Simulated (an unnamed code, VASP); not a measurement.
# One calculation of MgSe, two programs

File INCAR:

```
PREC = Accurate
ENCUT = 600
EDIFF = 1E-6
ISMEAR = 0
SIGMA = 0.01
LREAL = False
LASPH = True
NELM = 120
ALGO = Normal
ISIF = 2
LWAVE = False
LCHARG = True
GGA = PS
LELF = True
LVHAR = True
NBANDS = 11
GGA_COMPAT = False
```

File KPOINTS:

```
regular mesh
0
Gamma
  6 6 6
```

The input POSCAR:

```
MgSe
1.0
    0.0000000000      2.9388459905      3.0100674505
    2.9388459905      0.0000000000      3.0100674505
    2.9388459905      2.9388459905      0.0000000000
Mg Se
1 1
Direct
    0.0000000000      0.0000000000      0.0000000000
    0.2500000000      0.2500000000      0.2500000000
```

Input for the unnamed code:

```yaml
crystal:
  lattice:
    - [0.0, 2.9388459905, 3.0100674505]
    - [2.9388459905, 0.0, 3.0100674505]
    - [2.9388459905, 2.9388459905, 0.0]
  atoms:
    - { symbol: Mg, position: [0.0, 0.0, 0.0] }
    - { symbol: Se, position: [0.25, 0.25, 0.25] }
basis:
  ecutwfc: 420
kpoints:
  mp_grid: { grid: [6, 6, 6] }
  band_path:
    path:
      - [0.0, 0.0, 0.0]
      - [0.0, 0.0, 0.0]
      - [0.0, 0.0, 0.0]
      - [0.0, 0.0, 0.0]
      - [0.0, 0.0, 0.0]
      - [0.0, 0.0, 0.0]
      - [0.0, 0.0, 0.0]
      - [0.0, 0.0, 0.0]
      - [0.0, 0.0, 0.0]
      - [0.0, 0.0, 0.0]
      - [0.0, 0.0, 0.0]
      - [0.0, 0.0, 0.0]
      - [0.0, 0.0, 0.0]
      - [0.0, 0.0, 0.0]
      - [0.0, 0.0, 0.0]
      - [0.0, 0.0, 0.0]
      - [0.0, 0.0, 0.0]
      - [0.0, 0.0, 0.0]
      - [0.0, 0.0, 0.0]
      - [0.0, 0.0, 0.0]
      - [0.0, 0.0, 0.0]
      - [0.0, 0.0, 0.0]
      - [0.0, 0.0, 0.0]
      - [0.0, 0.0, 0.0]
      - [0.0, 0.0, 0.0]
      - [0.0, 0.0, 0.0]
      - [0.3, 0.3, 0.0]
      - [0.3166666667, 0.3166666667, 0.0]
      - [0.3333333333, 0.3333333333, 0.0]
      - [0.35, 0.35, 0.0]
      - [0.3666666667, 0.3666666667, 0.0]
      - [0.3833333333, 0.3833333333, 0.0]
      - [0.4, 0.4, 0.0]
      - [0.4166666667, 0.4166666667, 0.0]
      - [0.4333333333, 0.4333333333, 0.0]
      - [0.45, 0.45, 0.0]
      - [0.4666666667, 0.4666666667, 0.0]
      - [0.4833333333, 0.4833333333, 0.0]
      - [0.5, 0.5, 0.0]
      - [0.0, 0.3, 0.3]
      - [0.0, 0.3166666667, 0.3166666667]
      - [0.0, 0.3333333333, 0.3333333333]
      - [0.0, 0.35, 0.35]
      - [0.0, 0.3666666667, 0.3666666667]
      - [0.0, 0.3833333333, 0.3833333333]
      - [0.0, 0.4, 0.4]
      - [0.0, 0.4166666667, 0.4166666667]
      - [0.0, 0.4333333333, 0.4333333333]
      - [0.0, 0.45, 0.45]
      - [0.0, 0.4666666667, 0.4666666667]
      - [0.0, 0.4833333333, 0.4833333333]
      - [0.0, 0.5, 0.5]
      - [0.5, 0.5, 0.5]
      - [0.5, 0.5, 0.5]
      - [0.5, 0.5, 0.5]
      - [0.5, 0.5, 0.5]
      - [0.5, 0.5, 0.5]
      - [0.5, 0.5, 0.5]
      - [0.5, 0.5, 0.5]
      - [0.5, 0.5, 0.5]
      - [0.5, 0.5, 0.5]
      - [0.5, 0.5, 0.5]
      - [0.5, 0.5, 0.5]
      - [0.5, 0.5, 0.5]
      - [0.5, 0.5, 0.5]
      - [0.0, 0.0, 0.5]
      - [0.0, 0.0, 0.5]
      - [0.0, 0.0, 0.5]
      - [0.0, 0.0, 0.5]
      - [0.0, 0.0, 0.5]
      - [0.0, 0.0, 0.5]
      - [0.0, 0.0, 0.5]
      - [0.0, 0.0, 0.5]
      - [0.0, 0.0, 0.5]
      - [0.0, 0.0, 0.5]
      - [0.0, 0.0, 0.5]
      - [0.0, 0.0, 0.5]
      - [0.0, 0.0, 0.5]
    npoints: 1
hamiltonian:
  xc: pbesol
  pseudopotentials: { kind: paw, paw: { folder: soft_1 } }
scf:
  occupations: { method: fixed }
  n_extra_bands: 5
output:
  eigenvalues: true
```

Alike in both runs: task single point; functional PBEsol; k mesh 6 × 6 × 6; no spin polarisation.

|  | VASP | unnamed code |
| --- | --- | --- |
| version | VASP 6.6.1 | unnamed code |
| potentials or method | VASP PAW PBE potentials, release 64 (Mg, Se) | scalar-relativistic, plane waves, PAW |
| plane-wave cutoff (eV) | 600 | 420 |
| occupations | gaussian, width 0.01 eV | fixed |
| valence electrons in the cell | 8 | 26 |

|  | VASP | unnamed code | unnamed code less VASP |
| --- | --- | --- | --- |
| gap on the k mesh at the Fermi level (eV) | 2.52 | 2.52 | -0.003 |
| least direct gap on the mesh (eV) | 2.52 | 2.52 | -0.003 |

VASP's potentials were made for PBE, not for PBEsol, and the unnamed code warns of the same on its side. VASP's potentials hold 8 valence electrons a cell and the unnamed code's 26, so a difference there can come from the potentials and not from the codes.

How long it took:

|  | unnamed code | VASP |
| --- | --- | --- |
| wall time | 3.1 s | not given |
| run on | 3 threads | 1 core |
| processor | Intel Xeon at 2.6 GHz (Ice Lake) | Intel Xeon 8259CL |
| launch command | `dft run input.yaml --threads 3 --pin off --max-ram 6144MiB --backend cpu --events-out ev --progress --plain --runs-dir out` | `mpirun -np 1 vasp_std > vasp.out` |

Each time is that of a single run on a host shared with other jobs, which can slow it. A run may also have computed things that aren't shown. The unnamed code was a development build. These times show the scale of the cost.
